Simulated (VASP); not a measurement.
Write the native input for VASP 6.6.1 that does the following.

* Task: equation of state
* Functional: vdW-DF2
* Potentials or basis: VASP PAW PBE potentials, release 64 (Se, Ga_d)
* Cutoff: 370 eV
* k mesh: 7 × 7 × 2
* Occupations: gaussian, width 0.03 eV
* Spin: no spin polarisation
* Tolerance level: screening
* Purpose: equation of state
* Eos scales: [0.92, 0.96, 1.0, 1.04, 1.08]
* Further INCAR settings: ALGO = Normal; EDIFF = 1e-06; NSW = 0

The structure of GaSe lies in POSCAR.step2:

```
GaSe
1.0
    3.6914262329      0.0000000000      0.0000000000
   -1.8457131164      3.1968688939      0.0000000000
    0.0000000000      0.0000000000     15.7038520045
Se Ga
4 4
Direct
    0.6666666667      0.3333333333      0.4000000000
    0.3333333333      0.6666666667      0.9000000000
    0.6666666667      0.3333333333      0.1000000000
    0.3333333333      0.6666666667      0.6000000000
    0.6666666667      0.3333333333      0.8230000000
    0.3333333333      0.6666666667      0.3230000000
    0.6666666667      0.3333333333      0.6770000000
    0.3333333333      0.6666666667      0.1770000000
```

The structure of GaSe lies in POSCAR.step3:

```
GaSe
1.0
    3.7420000000      0.0000000000      0.0000000000
   -1.8710000000      3.2406670610      0.0000000000
    0.0000000000      0.0000000000     15.9190000000
Se Ga
4 4
Direct
    0.6666666667      0.3333333333      0.4000000000
    0.3333333333      0.6666666667      0.9000000000
    0.6666666667      0.3333333333      0.1000000000
    0.3333333333      0.6666666667      0.6000000000
    0.6666666667      0.3333333333      0.8230000000
    0.3333333333      0.6666666667      0.3230000000
    0.6666666667      0.3333333333      0.6770000000
    0.3333333333      0.6666666667      0.1770000000
```

The structure of GaSe lies in POSCAR.step4:

```
GaSe
1.0
    3.7912424891      0.0000000000      0.0000000000
   -1.8956212445      3.2833123075      0.0000000000
    0.0000000000      0.0000000000     16.1284845494
Se Ga
4 4
Direct
    0.6666666667      0.3333333333      0.4000000000
    0.3333333333      0.6666666667      0.9000000000
    0.6666666667      0.3333333333      0.1000000000
    0.3333333333      0.6666666667      0.6000000000
    0.6666666667      0.3333333333      0.8230000000
    0.3333333333      0.6666666667      0.3230000000
    0.6666666667      0.3333333333      0.6770000000
    0.3333333333      0.6666666667      0.1770000000
```

The structure of GaSe lies in POSCAR.step5:

```
GaSe
1.0
    3.8392379955      0.0000000000      0.0000000000
   -1.9196189977      3.3248776353      0.0000000000
    0.0000000000      0.0000000000     16.3326642571
Se Ga
4 4
Direct
    0.6666666667      0.3333333333      0.4000000000
    0.3333333333      0.6666666667      0.9000000000
    0.6666666667      0.3333333333      0.1000000000
    0.3333333333      0.6666666667      0.6000000000
    0.6666666667      0.3333333333      0.8230000000
    0.3333333333      0.6666666667      0.3230000000
    0.6666666667      0.3333333333      0.6770000000
    0.3333333333      0.6666666667      0.1770000000
```

The input as run:

POSCAR.step1

```
GaSe
1.0
    3.6394273877      0.0000000000      0.0000000000
   -1.8197136939      3.1518365730      0.0000000000
    0.0000000000      0.0000000000     15.4826415246
Se Ga
4 4
Direct
    0.6666666667      0.3333333333      0.4000000000
    0.3333333333      0.6666666667      0.9000000000
    0.6666666667      0.3333333333      0.1000000000
    0.3333333333      0.6666666667      0.6000000000
    0.6666666667      0.3333333333      0.8230000000
    0.3333333333      0.6666666667      0.3230000000
    0.6666666667      0.3333333333      0.6770000000
    0.3333333333      0.6666666667      0.1770000000
```

INCAR

```
SYSTEM = GaSe
  GGA = ML
  LUSE_VDW = .True.
  AGGAC = 0.0
  ZAB_VDW = -1.8867
  ISMEAR = 0
  SIGMA = 0.03
  LWAVE = .False.
  LCHARG = .False.
  ISIF = 2
  NSW = 0
  PREC = Accurate
  LASPH = .True.
  LREAL = .False.
  ALGO = Normal
  EDIFF = 1E-6
  NELM = 120
  GGA_COMPAT = .False.
  ENCUT = 370
  EFERMI = MIDGAP
  KPAR = 8
```

KPOINTS

```
Automatic mesh
0
Gamma
  7 7 2
  0 0 0
```

Potentials or basis: VASP PAW PBE potentials, release 64 (Se, Ga_d).

Run with:

```console
$ cat potpaw_PBE.64/Se/POTCAR potpaw_PBE.64/Ga_d/POTCAR > POTCAR
$ cp POSCAR.step1 POSCAR
$ mpirun -np 8 vasp_std > vasp.out
$ cp POSCAR.step2 POSCAR
$ mpirun -np 8 vasp_std > vasp.out
$ cp POSCAR.step3 POSCAR
$ mpirun -np 8 vasp_std > vasp.out
$ cp POSCAR.step4 POSCAR
$ mpirun -np 8 vasp_std > vasp.out
$ cp POSCAR.step5 POSCAR
$ mpirun -np 8 vasp_std > vasp.out
```

It gave:

| Quantity | Value |
| --- | --- |
| Equilibrium volume | 27.58 Å³/atom (rough: see the caveat) |
| Bulk modulus at fixed shape and positions | 43 GPa (rough) |

Caveat: the minimum lies near or beyond the end of the volumes run; the cell was scaled at fixed shape and fractional positions, which overstates the stiffness of a crystal with free parameters, most of all of layers and chains; the PAW data sets were made with another functional, which shifts forces and pressure a little.

Run time: 11 min on 8 MPI ranks on Intel(R) Xeon(R) Platinum 8259CL CPU @ 2.50GHz (Skylake/Cascade Lake), with other jobs on the host, peak memory 0.62 GiB a rank.
